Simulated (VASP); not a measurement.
Here is a VASP 6.6.1 calculation.

INCAR

```
SYSTEM = BN
  PREC = Accurate
  ENCUT = 600
  EDIFF = 1E-6
  ISMEAR = 0
  SIGMA = 0.01
  LREAL = .FALSE.
  LASPH = .TRUE.
  NELM = 120
  ALGO = Normal
  ISIF = 2
  LWAVE = .FALSE.
  LCHARG = .FALSE.
  GGA = CA
  NBANDS = 16
  GGA_COMPAT = .FALSE.
```

KPOINTS

```
regular mesh
0
G
  12 12 6
  0 0 0
```

Contents of POSCAR:

```
BN
1.0
    2.5405666218      0.0000000000      0.0000000000
   -1.2702833109      2.2001952345      0.0000000000
    0.0000000000      0.0000000000      4.2026461117
B N
2 2
Direct
    0.3333333333      0.6666666667     -0.0378947007
    0.6666666667      0.3333333333      0.4621052993
    0.3333333333      0.6666666667      0.4118947007
    0.6666666667      0.3333333333      0.9118947007
```

Potentials or basis: VASP PAW LDA potentials, release 64 (B, N).

Launch:

```sh
$ cat potpaw_LDA.64/B/POTCAR potpaw_LDA.64/N/POTCAR > POTCAR
$ mpirun -np 1 vasp_std > vasp.out
```

Task: Predict the largest force.

Result: 2.420 eV/Å.

Task: Estimate the band gap on the k mesh.

Result: 3.68 eV (least direct gap 6.16 eV).

Task: Predict the pressure.

Result: 11.8 GPa.

Forces on the atoms (eV/Å):
```
B    0.000  0.000  2.420
B    0.000  0.000  2.420
N    0.000  0.000 -2.420
N    0.000  0.000 -2.420
```

Caveat: the cell differs from its parent crystal (atoms moved along the polar distortion); the stress differs along the axes, from -1 to 38 GPa; forces of over 1 eV/Å act on the atoms, so gaps and moduli don't describe the material at rest. A k mesh can miss the band edges.

Time and hardware: a run of the LDA single point behind this (4 atoms in its input) took 23 s (wall time) on one MPI rank of Intel Xeon 8481C. The host was shared with other jobs, which can slow a run.
